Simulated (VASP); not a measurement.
# CsPbCl3 (Pm-3m) in VASP: settings compared

Aim: see how the results for CsPbCl3 move with the level of theory and the settings. Levels: LDA, PBE+D3(BJ). Tasks: single point.

Everything below comes from runs of VASP 6.6.1. Logs are shortened: lines on timing, memory, paths and dates and some standing lists are left out, and cuts for length are marked.

**1. The cell of the first run**

Symmetry: Pm-3m, No. 221, cubic system. The conventional cell has a = 5.680 Å, b = 5.680 Å, c = 5.680 Å, α = 90.00°, β = 90.00°, γ = 90.00°. Cs (site symmetry m-3m) has 12 Cl at 4.02 Å and 8 Pb at 4.92 Å within 5.3 Å. Within 3.7 Å of Pb (site symmetry m-3m) lie 6 Cl at 2.84 Å. Cl (site symmetry 4/mmm) has 2 Pb at 2.84 Å within 3.7 Å.

**2. Single point, LDA**

INCAR

```
ALGO     = Normal         # electronic algorithm
EDIFF    = 1E-6           # SCF threshold, eV
ENCUT    = 500            # plane-wave cutoff, eV
GGA_COMPAT= F            
ISIF     = 2              # what is computed and relaxed
ISMEAR   = 0              # smearing method
LASPH    = T              # aspherical terms in the spheres
LCHARG   = F              # write CHGCAR
LREAL    = F              # projectors in reciprocal space
LWAVE    = F              # write WAVECAR
NBANDS   = 30             # bands
NELM     = 120            # most SCF steps
PREC     = Accurate       # precision mode
SIGMA    = 0.0033         # smearing width, eV
```

KPOINTS

```
k-points
0
Gamma
  1 1 1
```

POSCAR

```
CsPbCl3
1.0
    5.6798447700      0.0000000000      0.0000000000
    0.0000000000      5.6798447700      0.0000000000
    0.0000000000      0.0000000000      5.6798447700
Cs Pb Cl
1 1 3
Direct
    0.0000000000      0.0000000000      0.0000000000
    0.5000000000      0.5000000000      0.5000000000
    0.0000000000      0.5000000000      0.5000000000
    0.5000000000      0.0000000000      0.5000000000
    0.5000000000      0.5000000000      0.0000000000
```

Potentials or basis: VASP PAW LDA potentials, release 64 (Cs_sv, Pb_d, Cl).

The run is started by

```sh
$ cat potpaw_LDA.64/Cs_sv/POTCAR potpaw_LDA.64/Pb_d/POTCAR potpaw_LDA.64/Cl/POTCAR > POTCAR
$ mpirun -np 1 vasp_gam > vasp.out
```

OUTCAR:

```text
EDIFF = 1E-6
   ENCUT = 500
   ISIF = 2
   ISMEAR = 0
   LASPH = T
   LREAL = F
   NELM = 120
   PREC = Accurate

 ion  position               nearest neighbor table
   1  0.000  0.000  0.000-
   2  0.500  0.500  0.500-   3 2.84   4 2.84   5 2.84   5 2.84   4 2.84   3 2.84
   3  0.000  0.500  0.500-   2 2.84   2 2.84
   4  0.500  0.000  0.500-   2 2.84   2 2.84
   5  0.500  0.500  0.000-   2 2.84   2 2.84

  LATTYP: Found a simple cubic cell.
 ALAT       =     5.6798447700

  Lattice vectors:

 A1 = (   5.6798447700,   0.0000000000,   0.0000000000)
 A2 = (   0.0000000000,   5.6798447700,   0.0000000000)
 A3 = (   0.0000000000,   0.0000000000,   5.6798447700)

Analysis of symmetry for initial positions (statically):
=====================================================================
 Subroutine PRICEL returns:
 Original cell was already a primitive cell.

 Routine SETGRP: Setting up the symmetry group for a
 simple cubic supercell.

 Subroutine GETGRP returns: Found 48 space group operations
 (whereof 48 operations were pure point group operations)
 out of a pool of 48 trial point group operations.

The static configuration has the point symmetry O_h .

Analysis of symmetry for dynamics (positions and initial velocities):
=====================================================================
 Subroutine PRICEL returns:
 Original cell was already a primitive cell.

 Routine SETGRP: Setting up the symmetry group for a
 simple cubic supercell.

 Subroutine GETGRP returns: Found 48 space group operations
 (whereof 48 operations were pure point group operations)
 out of a pool of 48 trial point group operations.

The dynamic configuration has the point symmetry O_h .

 Subroutine INISYM returns: Found 48 space group operations
 (whereof 48 operations are pure point group operations),
 and found     1 'primitive' translations

----------------------------------------------------------------------------------------

                                     Primitive cell

  volume of cell :     183.2354

  direct lattice vectors                    reciprocal lattice vectors
     5.679844770  0.000000000  0.000000000     0.176061150  0.000000000  0.000000000
     0.000000000  5.679844770  0.000000000     0.000000000  0.176061150  0.000000000
     0.000000000  0.000000000  5.679844770     0.000000000  0.000000000  0.176061150

  length of vectors
     5.679844770  5.679844770  5.679844770     0.176061150  0.176061150  0.176061150

  position of ions in fractional coordinates (direct lattice)
     0.000000000  0.000000000  0.000000000
     0.500000000  0.500000000  0.500000000
     0.000000000  0.500000000  0.500000000
     0.500000000  0.000000000  0.500000000
     0.500000000  0.500000000  0.000000000

  ion indices of the primitive-cell ions
   primitive index   ion index
                 1           1
                 2           2
                 3           3
                 4           4
                 5           5

----------------------------------------------------------------------------------------

 KPOINTS: k-points

Automatic generation of k-mesh.
 Grid dimensions read from file:
 generate k-points for:    1    1    1

 Generating k-lattice:

  Cartesian coordinates                     Fractional coordinates (reciprocal lattice)
     0.176061150  0.000000000  0.000000000     1.000000000  0.000000000  0.000000000
     0.000000000  0.176061150  0.000000000     0.000000000  1.000000000  0.000000000
     0.000000000  0.000000000  0.176061150     0.000000000  0.000000000  1.000000000

  Length of vectors
     0.176061150  0.176061150  0.176061150

  Shift w.r.t. Gamma in fractional coordinates (k-lattice)
     0.000000000  0.000000000  0.000000000

 Subroutine IBZKPT returns following result:
 ===========================================

 Found      1 irreducible k-points:

 Following reciprocal coordinates:
            Coordinates               Weight
  0.000000  0.000000  0.000000      1.000000
   k-points           NKPTS =      1   k-points in BZ     NKDIM =      1   number of bands    NBANDS=     30
   number of dos      NEDOS =    301   number of ions     NIONS =      5
   total plane-waves  NPLWV =  74088
   dimension x,y,z NGX =    42 NGY =   42 NGZ =   42
   dimension x,y,z NGXF=    84 NGYF=   84 NGZF=   84
   ions per type =               1   1   3
   NGX,Y,Z   is equivalent  to a cutoff of  12.29, 12.29, 12.29 a.u.
   NGXF,Y,Z  is equivalent  to a cutoff of  24.59, 24.59, 24.59 a.u.
 SYSTEM =  unknown system
   PREC   = accura    normal or accurate (medium, high low for compatibility)
   ISTART =      0    job   : 0-new  1-cont  2-samecut
   ICHARG =      2    charge: 1-file 2-atom 10-const
   ISPIN  =      1    spin polarized calculation?
   LNONCOLLINEAR =      F non collinear calculations
   LSORBIT =      F    spin-orbit coupling
   LASPH  =      T    aspherical Exc in radial PAW
   ENCUT  =  500.0 eV  36.75 Ry    6.06 a.u.  10.36 10.36 10.36*2*pi/ulx,y,z
   NELM   =    120;   NELMIN=  2; NELMDL= -5     # of ELM steps
   EDIFF  = 0.1E-05   stopping-criterion for ELM
   LREAL  =      F    real-space projection
   EDIFFG = 0.1E-04   stopping-criterion for IOM
   NSW    =      0    number of steps for IOM
   IBRION =     -1    ionic relax: 0-MD 1-quasi-New 2-CG
   NFREE  =      0    steps in history (QN), initial steepest desc. (CG)
   ISIF   =      2    stress and relaxation
   ISYM   =      2    0-nonsym 1-usesym 2-fastsym
   POTIM  = 0.5000    time-step for ionic-motion
   TEBEG  =    0.0;   TEEND  =   0.0 temperature during run
   PSTRESS=    0.0 pullay stress
   NELECT =      44.0000    total number of electrons
   NUPDOWN=      -1.0000    fix difference up-down
   EMIN   =  10.00;   EMAX   =-10.00  energy-range for DOS
   EFERMI =   0.00;   METHOD = LEGACY
   ISMEAR =     0;   SIGMA  =   0.00  broadening in eV -4-tet -1-fermi 0-gaus
   EFERMI_NEDOS =   21; number of points for ismear=-14 and -15
   IALGO  =     38    algorithm
   IMIX   =      4    mixing-type and parameters
     AMIX     =   0.40;   BMIX     =  1.00
     AMIX_MAG =   1.60;   BMIX_MAG =  1.00
  volume/ion in A,a.u.               =      36.65       247.31
  Fermi-wavevector in a.u.,A,eV,Ry     =   1.017550  1.922891 14.087592  1.035409
  Thomas-Fermi vector in A             =   2.150958
   LORBIT       =      0    0 simple, 1 ext, 2 COOP (PROOUT), +10 PAW based schemes
   GGA     = CA    functional components
   LHFCALC =     F    Hartree Fock is set to
   AEXX    =    0.0000 exact exchange contribution
   IVDW    =     0    specifies the selected vdW correction
   LEPSILON=     F    determine dielectric tensor
   LRPA    =     F    only Hartree local field effects (RPA)
 non-spin polarized calculation
 Gauss-broadening in eV      SIGMA  =   0.00
  energy-cutoff  :      500.00
  volume of cell :      183.24
 maximum number of plane-waves:      2349
 NGX is ok and might be reduce to    42

 number of electron      44.0000003 magnetization

 Free energy of the ion-electron system (eV)
  ---------------------------------------------------
  ext. energy  EPLUGINS =         0.00000000
  ---------------------------------------------------
  free energy    TOTEN  =       -22.49570026 eV

  energy without entropy =      -22.49570026  energy(sigma->0) =      -22.49570026

 E-fermi :  -0.9804     XC(G=0):  -8.0474

 val. band max:       -1.0687888091   @ k =   0.0000   0.0000   0.0000
 cond. band min:       4.2453386957   @ k =   0.0000   0.0000   0.0000
 fundamental gap:      5.3141275048
 Fermi energy:        -0.9804405386

 k-point     1 :       0.0000    0.0000    0.0000
  band No.  band energies     occupation
      1     -20.1461      2.00000
      2     -15.1413      2.00000
      3     -15.1413      2.00000
      4     -14.9207      2.00000
      5     -14.9207      2.00000
      6     -14.9207      2.00000
[... 22 lines left out ...]
     29       7.2759      0.00000
     30       7.2759      0.00000

------------------------ aborting loop because EDIFF is reached ----------------------------------------

  FORCE on cell =-STRESS in cart. coord.  units (eV):
  Direction    XX          YY          ZZ          XY          YZ          ZX
  --------------------------------------------------------------------------------------
  -------------------------------------------------------------------------------------
  Total       -5.6670269     -5.6670269     -5.6670269      0.0000000      0.0000000      0.0000000
  in kB      -49.5514603    -49.5514603    -49.5514603      0.0000000      0.0000000      0.0000000
  external PRESSURE =     -49.5514603 kB  Pullay stress =       0.0000000 kB

 VOLUME and BASIS-vectors are now :
 -----------------------------------------------------------------------------
  energy-cutoff  :      500.00
  volume of cell :      183.24
      direct lattice vectors                 reciprocal lattice vectors
     5.679844770  0.000000000  0.000000000     0.176061150  0.000000000  0.000000000
     0.000000000  5.679844770  0.000000000     0.000000000  0.176061150  0.000000000
     0.000000000  0.000000000  5.679844770     0.000000000  0.000000000  0.176061150

 POSITION                                       TOTAL-FORCE (eV/Angst)
 -----------------------------------------------------------------------------------
      0.00000      0.00000      0.00000         0.000000      0.000000      0.000000
      2.83992      2.83992      2.83992         0.000000      0.000000      0.000000
      0.00000      2.83992      2.83992         0.000000      0.000000      0.000000
      2.83992      0.00000      2.83992         0.000000      0.000000      0.000000
      2.83992      2.83992      0.00000         0.000000      0.000000      0.000000
 -----------------------------------------------------------------------------------
    total drift:                                0.000000     -0.000000     -0.000000

  FREE ENERGIE OF THE ION-ELECTRON SYSTEM (eV)
  ---------------------------------------------------
  free  energy   TOTEN  =       -22.4957002582 eV

  energy  without entropy=      -22.4957002582  energy(sigma->0) =      -22.49570026
```

Wall time 9.4 s (1 thread of Intel Xeon Platinum 8375C at 2.90GHz (Ice Lake), shared host); peak memory 0.21 GiB.

Results:

* Free energy: -22.4957 eV
* Pressure: -5.0 GPa

Levels at points of the mesh, in eV from the Fermi level:
```
           k point  band 20  band 21  band 22  band 23  band 24  band 25
(0.00, 0.00, 0.00)    -0.09    -0.09    -0.09     5.23     6.33     6.33
```

Caveat: the k points lie up to 1.11 Å⁻¹ apart, too coarse for converged energies, forces and pressures; spin-orbit coupling is left out, which moves the levels of the heavy elements.

**3. Single point, PBE+D3(BJ)**

INCAR

```
ALGO = Normal
EDIFF = 1E-6
ENCUT = 500
GGA = PE
GGA_COMPAT = F
ISIF = 2
ISMEAR = -1
ISYM = 0
IVDW = 12
LASPH = T
LCHARG = F
LREAL = F
LWAVE = F
NBANDS = 30
NELM = 120
PREC = Accurate
SIGMA = 0.08617333262145177
```

KPOINTS

```
k-points
0
Gamma
  1 1 4
```

POSCAR is that of step 2.

Potentials or basis: VASP PAW PBE potentials, release 64 (Cs_sv, Pb_d, Cl).

The run is started by

```sh
$ cat potpaw_PBE.64/Cs_sv/POTCAR potpaw_PBE.64/Pb_d/POTCAR potpaw_PBE.64/Cl/POTCAR > POTCAR
$ mpirun -np 1 vasp_std > vasp.out
```

Wall time 24 s (1 thread of Intel Xeon Platinum 8375C at 2.90GHz (Ice Lake), shared host); peak memory 0.25 GiB.

The run converged, but its numbers aren't listed here, since they failed a check.

Caveat: the k points lie up to 1.11 Å⁻¹ apart; three body term missing; spin-orbit coupling is left out, which moves the levels of the heavy elements.

**4. Single point, PBE+D3(BJ)**

INCAR

```
SYSTEM = CsPbCl3
PREC = Accurate
ENCUT = 500
EDIFF = 1E-6
ISMEAR = 0
SIGMA = 0.1
LREAL = .FALSE.
LASPH = .TRUE.
NELM = 120
ALGO = Normal
ISIF = 2
LWAVE = .FALSE.
LCHARG = .TRUE.
GGA = PE
IVDW = 12
LELF = .TRUE.
LVHAR = .TRUE.
NBANDS = 30
GGA_COMPAT = .FALSE.
```

KPOINTS

```
Automatic mesh
0
G
  2 2 2
  0 0 0
```

POSCAR is that of step 3.

Potentials or basis: VASP PAW PBE potentials, release 64 (Cs_sv, Pb_d, Cl).

The run is started by

```sh
$ cat potpaw_PBE.64/Cs_sv/POTCAR potpaw_PBE.64/Pb_d/POTCAR potpaw_PBE.64/Cl/POTCAR > POTCAR
$ mpirun -np 1 vasp_std > vasp.out
```

OUTCAR:

```text
SYSTEM = CsPbCl3
   PREC = Accurate
   ENCUT = 500
   EDIFF = 1E-6
   ISMEAR = 0
   LREAL = .FALSE.
   LASPH = .TRUE.
   NELM = 120
   ISIF = 2
   GGA = PE
   IVDW = 12
 IVDW          = 12

 ion  position               nearest neighbor table
   1  0.000  0.000  0.000-
   2  0.500  0.500  0.500-   3 2.84   4 2.84   5 2.84   5 2.84   4 2.84   3 2.84
   3  0.000  0.500  0.500-   2 2.84   2 2.84
   4  0.500  0.000  0.500-   2 2.84   2 2.84
   5  0.500  0.500  0.000-   2 2.84   2 2.84

  LATTYP: Found a simple cubic cell.
 ALAT       =     5.6798447700

[... 313 lines left out ...]
  --------------------------------------------------------------------------------------
  -------------------------------------------------------------------------------------
  Total       1.08237     1.08237     1.08237    -0.00000    -0.00000    -0.00000
  in kB       9.46408     9.46408     9.46408    -0.00000    -0.00000    -0.00000
  external pressure =        9.46 kB  Pullay stress =        0.00 kB

 VOLUME and BASIS-vectors are now :
 -----------------------------------------------------------------------------
  energy-cutoff  :      500.00
  volume of cell :      183.24
      direct lattice vectors                 reciprocal lattice vectors
     5.679844770  0.000000000  0.000000000     0.176061150  0.000000000  0.000000000
     0.000000000  5.679844770  0.000000000     0.000000000  0.176061150  0.000000000
     0.000000000  0.000000000  5.679844770     0.000000000  0.000000000  0.176061150

 POSITION                                       TOTAL-FORCE (eV/Angst)
 -----------------------------------------------------------------------------------
      0.00000      0.00000      0.00000         0.000000      0.000000      0.000000
      2.83992      2.83992      2.83992         0.000000      0.000000      0.000000
      0.00000      2.83992      2.83992         0.000000      0.000000      0.000000
      2.83992      0.00000      2.83992         0.000000      0.000000      0.000000
      2.83992      2.83992      0.00000         0.000000      0.000000      0.000000
 -----------------------------------------------------------------------------------
    total drift:                                0.000000     -0.000000     -0.000000

  FREE ENERGIE OF THE ION-ELECTRON SYSTEM (eV)
  ---------------------------------------------------
  free  energy   TOTEN  =       -17.9980759701 eV

  energy  without entropy=      -17.9980759701  energy(sigma->0) =      -17.99807597
```

stdout:

```text
POSCAR found type information on POSCAR CsPbCl
 POSCAR found :  3 types and       5 ions
 scaLAPACK will be used
 LDA part: xc-table for (Slater+PW92), standard interpolation
 POSCAR, INCAR and KPOINTS ok, starting setup
 FFT: planning ... GRIDC
 FFT: planning ... GRID_SOFT
 FFT: planning ... GRID
 WAVECAR not read
 entering main loop
```

Wall time 35 s (1 thread of Intel Xeon Platinum 8375C at 2.90GHz (Ice Lake), shared host); peak memory 0.26 GiB.

Results:

```yaml
Free_energy: -17.9981 eV
Pressure: 0.9 GPa
Band_gap_on_the_k_mesh: 2.04 eV
Dispersion_energy_per_atom: -0.193 eV
```

Levels at points of the mesh, in eV from the valence-band top:
```csv
k point,band 18,band 19,band 20,band 21,band 22,band 23,band 24,band 25,band 26,band 27
"(0.00, 0.00, 0.00)",-2.29,-2.29,-2.20,-2.20,-2.20,3.54,4.56,4.56,5.45,5.45
"(0.50, 0.00, 0.00)",-2.39,-2.39,-2.30,-2.30,-1.52,3.04,4.87,5.36,5.36,5.42
"(0.50, 0.50, 0.00)",-2.47,-2.47,-2.45,-1.90,-0.74,2.58,2.58,4.98,5.58,5.89
"(0.50, 0.50, 0.50)",-2.44,-1.89,-1.89,-1.89,0.00,2.04,2.04,2.04,5.30,5.76
```

Caveat: the k points lie up to 0.55 Å⁻¹ apart; spin-orbit coupling is left out, which moves the levels of the heavy elements.

**5. Single point, LDA**

INCAR

```
ALGO = Normal
EDIFF = 1E-6
ENCUT = 500
GGA = CA
GGA_COMPAT = F
ISIF = 2
ISMEAR = -1
LASPH = T
LCHARG = F
LREAL = F
LWAVE = F
NBANDS = 30
NELM = 120
PREC = Accurate
SIGMA = 0.0022
```

KPOINTS

```
k-points
0
Gamma
  2 2 2
```

POSCAR is that of step 4.

Potentials or basis: VASP PAW LDA potentials, release 64 (Cs_sv, Pb_d, Cl).

The run is started by

```sh
$ cat potpaw_LDA.64/Cs_sv/POTCAR potpaw_LDA.64/Pb_d/POTCAR potpaw_LDA.64/Cl/POTCAR > POTCAR
$ mpirun -np 1 vasp_std > vasp.out
```

Run time: 23 s. Hardware: 1 thread of Intel Xeon Platinum 8375C at 2.90GHz (Ice Lake), shared host; peak memory 0.21 GiB.

Results (log left out):

| Quantity | Value |
| --- | --- |
| Free energy | -18.7686 eV |
| Pressure | -0.9 GPa |
| Band gap on the k mesh | 1.79 eV |

Levels at points of the mesh, in eV from the valence-band top:
```
           k point  band 19  band 20  band 21  band 22  band 23  band 24  band 25  band 26
(0.00, 0.00, 0.00)    -2.28    -2.18    -2.18    -2.18     3.15     4.29     4.29     5.22
(0.50, 0.00, 0.00)    -2.39    -2.29    -2.29    -1.52     2.84     4.56     5.16     5.16
(0.50, 0.50, 0.00)    -2.47    -2.43    -1.87    -0.74     2.36     2.36     4.78     5.35
(0.50, 0.50, 0.50)    -1.86    -1.86    -1.86     0.00     1.79     1.79     1.79     4.95
```

Caveat: the k points lie up to 0.55 Å⁻¹ apart; spin-orbit coupling is left out, which moves the levels of the heavy elements. A k mesh can miss the band edges.

**6. Summary**

| level | potentials or basis | k mesh | smearing | gap on the mesh (eV) | pressure (GPa) |
| --- | --- | --- | --- | --- | --- |
| LDA | VASP PAW LDA potentials, release 64 (Cs_sv, Pb_d, Cl) | 1 × 1 × 1 | gaussian 0.0033 eV | - | -5.0 |
| PBE+D3(BJ) | VASP PAW PBE potentials, release 64 (Cs_sv, Pb_d, Cl) | 2 × 2 × 2 | gaussian 0.1 eV | 2.04 | 0.9 |
| LDA | VASP PAW LDA potentials, release 64 (Cs_sv, Pb_d, Cl) | 2 × 2 × 2 | fermi-dirac 0.0022 eV | 1.79 | -0.9 |

Alike in all rows: task single point; no spin polarisation; cell as given; cutoff (eV) 500.

Caveats: all runs use coarse meshes; spin-orbit coupling is left out, which moves the levels of the heavy elements.

Absolute energies hang on the potentials; compare differences alone.
